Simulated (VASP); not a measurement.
# Ru (P6/mmm) in VASP: further runs, part 2 of 2

VASP 6.6.1. The steps go on from the part before.

### Step 3. Relaxation of cell and atoms, PBEsol, target pressure 520 GPa, at which the enthalpy is minimised

This run uses another cell than the first one, of 8.22 Å³/atom.

INCAR

```
  PREC = Accurate
  ENCUT = 600
  EDIFF = 1E-6
  ISMEAR = -1
  SIGMA = 0.1
  LREAL = False
  LASPH = True
  NELM = 80
  ALGO = Normal
  ISIF = 3
  LWAVE = False
  LCHARG = False
  GGA = PS
  IBRION = 2
  NSW = 32
  EDIFFG = -0.005
  PSTRESS = 5200.0
```

KPOINTS

```
Automatic mesh
0
Gamma
  10 10 14
```

POSCAR

```
Ru
1.0
    3.5963798116      0.0000000000      0.0000000000
   -1.7981899058      3.1145562785      0.0000000000
    0.0000000000      0.0000000000      2.2014175082
Ru
3
Direct
    0.0000000000      0.0000000000      0.0000000000
    0.3333333333      0.6666666667      0.5000000000
    0.6666666667      0.3333333333      0.5000000000
```

Potentials or basis: VASP PAW PBE potentials, release 64 (Ru_pv).

Run with:

```sh
$ cat potpaw_PBE.64/Ru_pv/POTCAR > POTCAR
$ mpirun -np 1 vasp_std > vasp.out
```

OUTCAR:

```text
PREC = Accurate
   ENCUT = 600
   EDIFF = 1E-6
   ISMEAR = -1
   LREAL = False
   LASPH = True
   NELM = 80
   ISIF = 3
   GGA = PS
   IBRION = 2
   NSW = 32
   EDIFFG = -0.005
   PSTRESS = 5200.0

 ion  position               nearest neighbor table
   1  0.000  0.000  0.000-   2 2.35   3 2.35   2 2.35   3 2.35   2 2.35   2 2.35   3 2.35   3 2.35
                             3 2.35   3 2.35   2 2.35   2 2.35
   2  0.333  0.667  0.500-   3 2.08   3 2.08   3 2.08   1 2.35   1 2.35   1 2.35   1 2.35   1 2.35
                             1 2.35   3 3.03   3 3.03   3 3.03   3 3.03   3 3.03   3 3.03
   3  0.667  0.333  0.500-   2 2.08   2 2.08   2 2.08   1 2.35   1 2.35   1 2.35   1 2.35   1 2.35
                             1 2.35   2 3.03   2 3.03   2 3.03   2 3.03   2 3.03   2 3.03

  LATTYP: Found a hexagonal cell.
 ALAT       =     3.5963798116
 C/A-ratio  =     0.6121204165

  Lattice vectors:

 A1 = (   3.5963798116,   0.0000000000,   0.0000000000)
 A2 = (  -1.7981899058,   3.1145562785,   0.0000000000)
 A3 = (   0.0000000000,   0.0000000000,   2.2014175082)

Analysis of symmetry for initial positions (statically):
=====================================================================
 Subroutine PRICEL returns:
 Original cell was already a primitive cell.

 Routine SETGRP: Setting up the symmetry group for a
 hexagonal supercell.

 Subroutine GETGRP returns: Found 24 space group operations
 (whereof 24 operations were pure point group operations)
 out of a pool of 24 trial point group operations.

The static configuration has the point symmetry D_6h.

Analysis of symmetry for dynamics (positions and initial velocities):
=====================================================================
 Subroutine PRICEL returns:
 Original cell was already a primitive cell.

 Routine SETGRP: Setting up the symmetry group for a
 hexagonal supercell.

 Subroutine GETGRP returns: Found 24 space group operations
 (whereof 24 operations were pure point group operations)
 out of a pool of 24 trial point group operations.

The dynamic configuration has the point symmetry D_6h.

 Subroutine INISYM returns: Found 24 space group operations
 (whereof 24 operations are pure point group operations),
 and found     1 'primitive' translations

----------------------------------------------------------------------------------------

                                     Primitive cell

  volume of cell :      24.6584

  direct lattice vectors                    reciprocal lattice vectors
     3.596379812  0.000000000  0.000000000     0.278057394  0.160536512  0.000000000
    -1.798189906  3.114556278  0.000000000     0.000000000  0.321073023  0.000000000
     0.000000000  0.000000000  2.201417508     0.000000000  0.000000000  0.454252770

  length of vectors
     3.596379812  3.596379812  2.201417508     0.321073023  0.321073023  0.454252770

  position of ions in fractional coordinates (direct lattice)
     0.000000000  0.000000000  0.000000000
     0.333333333  0.666666667  0.500000000
     0.666666667  0.333333333  0.500000000

  ion indices of the primitive-cell ions
   primitive index   ion index
                 1           1
                 2           2
[... 60 lines left out ...]
   ions per type =               3
   NGX,Y,Z   is equivalent  to a cutoff of  13.87, 13.87, 13.59 a.u.
   NGXF,Y,Z  is equivalent  to a cutoff of  27.74, 27.74, 27.19 a.u.
 SYSTEM =  unknown system
   PREC   = accura    normal or accurate (medium, high low for compatibility)
   ISTART =      0    job   : 0-new  1-cont  2-samecut
   ICHARG =      2    charge: 1-file 2-atom 10-const
   ISPIN  =      1    spin polarized calculation?
   LNONCOLLINEAR =      F non collinear calculations
   LSORBIT =      F    spin-orbit coupling
   LASPH  =      T    aspherical Exc in radial PAW
   ENCUT  =  600.0 eV  44.10 Ry    6.64 a.u.   7.18  7.18  4.40*2*pi/ulx,y,z
   NELM   =     80;   NELMIN=  2; NELMDL= -5     # of ELM steps
   EDIFF  = 0.1E-05   stopping-criterion for ELM
   LREAL  =      F    real-space projection
   EDIFFG = -.5E-02   stopping-criterion for IOM
   NSW    =     32    number of steps for IOM
   IBRION =      2    ionic relax: 0-MD 1-quasi-New 2-CG
   NFREE  =      1    steps in history (QN), initial steepest desc. (CG)
   ISIF   =      3    stress and relaxation
   ISYM   =      2    0-nonsym 1-usesym 2-fastsym
   POTIM  = 0.5000    time-step for ionic-motion
   TEBEG  =    0.0;   TEEND  =   0.0 temperature during run
   PSTRESS= 5200.0 pullay stress
   NELECT =      42.0000    total number of electrons
   NUPDOWN=      -1.0000    fix difference up-down
   EMIN   =  10.00;   EMAX   =-10.00  energy-range for DOS
   EFERMI =   0.00;   METHOD = LEGACY
   ISMEAR =    -1;   SIGMA  =   0.10  broadening in eV -4-tet -1-fermi 0-gaus
   EFERMI_NEDOS =   21; number of points for ismear=-14 and -15
   IALGO  =     38    algorithm
   IMIX   =      4    mixing-type and parameters
     AMIX     =   0.40;   BMIX     =  1.00
     AMIX_MAG =   1.60;   BMIX_MAG =  1.00
  volume/ion in A,a.u.               =       8.22        55.47
  Fermi-wavevector in a.u.,A,eV,Ry     =   1.955104  3.694611 52.007343  3.822432
  Thomas-Fermi vector in A             =   2.981528
   LORBIT       =      0    0 simple, 1 ext, 2 COOP (PROOUT), +10 PAW based schemes
   GGA     = PS    functional components
   LHFCALC =     F    Hartree Fock is set to
   AEXX    =    0.0000 exact exchange contribution
   IVDW    =     0    specifies the selected vdW correction
   LEPSILON=     F    determine dielectric tensor
   LRPA    =     F    only Hartree local field effects (RPA)
 conjugate gradient relaxation of ions
 non-spin polarized calculation
  energy-cutoff  :      600.00
  volume of cell :       24.66
 maximum number of plane-waves:       838
 NGX is ok and might be reduce to    30

--------------------------------------- Ionic step        1  -------------------------------------------

 number of electron      42.0000004 magnetization

 Free energy of the ion-electron system (eV)
  ---------------------------------------------------
  ext. energy  EPLUGINS =         0.00000000
  ---------------------------------------------------
  free energy    TOTEN  =       -12.69879495 eV

  energy without entropy =      -12.63384398  energy(sigma->0) =      -12.66631946

------------------------ aborting loop because EDIFF is reached ----------------------------------------

  FORCE on cell =-STRESS in cart. coord.  units (eV):
  Direction    XX          YY          ZZ          XY          YZ          ZX
  --------------------------------------------------------------------------------------
  -------------------------------------------------------------------------------------
  Total       82.1119804     82.1119804     81.5392922      0.0000000      0.0000000      0.0000000
  in kB     5335.2277001   5335.2277001   5298.0172689      0.0000000      0.0000000      0.0000000
  external PRESSURE =     122.8242230 kB  Pullay stress =    5200.0000000 kB
[... 100 lines left out ...]
  energy  without entropy=      -13.1157737476  energy(sigma->0) =      -13.14846587

  enthalpy is  TOTEN    =        67.3265549545 eV   P V=       80.5077129525

[... ionic steps 4 to 8 ...]

--------------------------------------- Ionic step        9  -------------------------------------------

 number of electron      42.0000002 magnetization

------------------------ aborting loop because EDIFF is reached ----------------------------------------
[... 73 lines left out ...]
--------------------------------------- Ionic step       11  -------------------------------------------

 number of electron      42.0000002 magnetization

 Free energy of the ion-electron system (eV)
  ---------------------------------------------------
  ext. energy  EPLUGINS =         0.00000000
  ---------------------------------------------------
  free energy    TOTEN  =       -13.15351739 eV

  energy without entropy =      -13.08810180  energy(sigma->0) =      -13.12080960

 E-fermi :  24.4875     XC(G=0): -17.5457

 val. band max:       24.4783028928   @ k =   0.4000   0.1000   0.3571
 cond. band min:      24.4939003743   @ k =   0.3000   0.0000   0.1429
 fundamental gap:      0.0155974815
 Fermi energy:        24.4874860218

 k-point     1 :       0.0000    0.0000    0.0000
  band No.  band energies     occupation
      1     -22.2973      2.00000
      2     -22.2973      2.00000
      3     -21.2602      2.00000
      4     -21.2602      2.00000
      5     -19.3718      2.00000
      6     -18.1757      2.00000
[... 661 lines left out ...]
     24      26.3629      0.00000
     25      27.6835      0.00000

 [... further k-points ...]

------------------------ aborting loop because EDIFF is reached ----------------------------------------

  FORCE on cell =-STRESS in cart. coord.  units (eV):
  Direction    XX          YY          ZZ          XY          YZ          ZX
  --------------------------------------------------------------------------------------
  -------------------------------------------------------------------------------------
  Total       80.4808304     80.4808304     80.4761822      0.0000000      0.0000000     -0.0000000
  in kB     5200.0549840   5200.0549840   5199.7546577      0.0000000      0.0000000     -0.0000000
  external PRESSURE =      -0.0451248 kB  Pullay stress =    5200.0000000 kB
[... 22 lines left out ...]
  energy  without entropy=      -13.0881017976  energy(sigma->0) =      -13.12080960

  enthalpy is  TOTEN    =        67.3264619758 eV   P V=       80.4799793707

 reached required accuracy - stopping structural energy minimisation
```

Run time: 4.9 min. Hardware: 1 thread of AMD EPYC 9R14 (Zen 4), shared host; peak memory 0.17 GiB.

Results:

```
Free energy                                                : -13.1535 eV
Relaxed volume                                             : 8.27 Å³/atom
Relaxed cell                                               : a = 3.605 Å, b = 3.605 Å, c = 2.204 Å, α = 90.00°, β = 90.00°, γ = 120.00°
Space group after relaxing (to 0.1 Å)                      : P6/mmm (No. 191)
Energy change on relaxing (the run minimises the enthalpy) : -151.6 meV/atom
Ionic steps                                                : 11
Pressure after relaxing                                    : 520.0 GPa
Band gap on the k mesh                                     : zero (bands 21 and 22 overlap by 5.15 eV)
```

The path:
| step | energy change (eV) | largest force (eV/Å) | pressure (GPa) | volume (Å³) |
| --- | --- | --- | --- | --- |
| 1 | 0.0000 | 0.0000 | 532.28 | 24.66 |
| 2 | -6.3561 | 0.0000 | 358.89 | 26.98 |
| 3 | -0.4824 | 0.0000 | 519.16 | 24.81 |
| 4 | -0.4560 | 0.0000 | 519.89 | 24.80 |
| 5 | -0.4650 | 0.0000 | 519.70 | 24.80 |
| 6 | -0.4343 | 0.0000 | 520.27 | 24.79 |
| 7 | -0.4591 | 0.0000 | 519.80 | 24.80 |
| 8 | -0.4592 | 0.0000 | 519.81 | 24.80 |
| 9 | -0.3799 | 0.0000 | 521.93 | 24.77 |
| 10 | -0.4520 | 0.0000 | 520.12 | 24.80 |
| 11 | -0.4547 | 0.0000 | 520.00 | 24.80 |

Final structure:
```yaml
crystal:
  lattice:
    - [3.60472, 0.00000, 0.00000]
    - [-1.80236, 3.12178, 0.00000]
    - [0.00000, 0.00000, 2.20354]
  atoms:
    - { symbol: Ru, position: [0.00000, 0.00000, 0.00000] }
    - { symbol: Ru, position: [0.33333, 0.66667, 0.50000] }
    - { symbol: Ru, position: [0.66667, 0.33333, 0.50000] }
```

Levels at points of the mesh, in eV from the Fermi level:
```csv
k point,band 17,band 18,band 19,band 20,band 21,band 22,band 23,band 24,band 25
"(0.00, 0.00, 0.00)",-5.88,-4.62,-4.62,-2.92,-2.92,-2.81,-2.81,3.95,3.95
"(0.50, 0.00, 0.00)",-5.17,-4.67,-2.21,-2.14,1.27,1.88,1.95,1.95,2.31
"(0.00, 0.00, 0.50)",-4.34,-3.60,-3.60,1.29,1.29,2.82,2.82,5.78,7.89
"(0.50, 0.00, 0.50)",-4.54,-3.32,-1.55,-0.20,0.57,1.80,2.91,4.96,5.76
```

Caveat: the cell is relaxed towards a set pressure, so the run minimises the enthalpy, not the energy; the PAW data sets were made with another functional, which shifts forces and pressure a little.
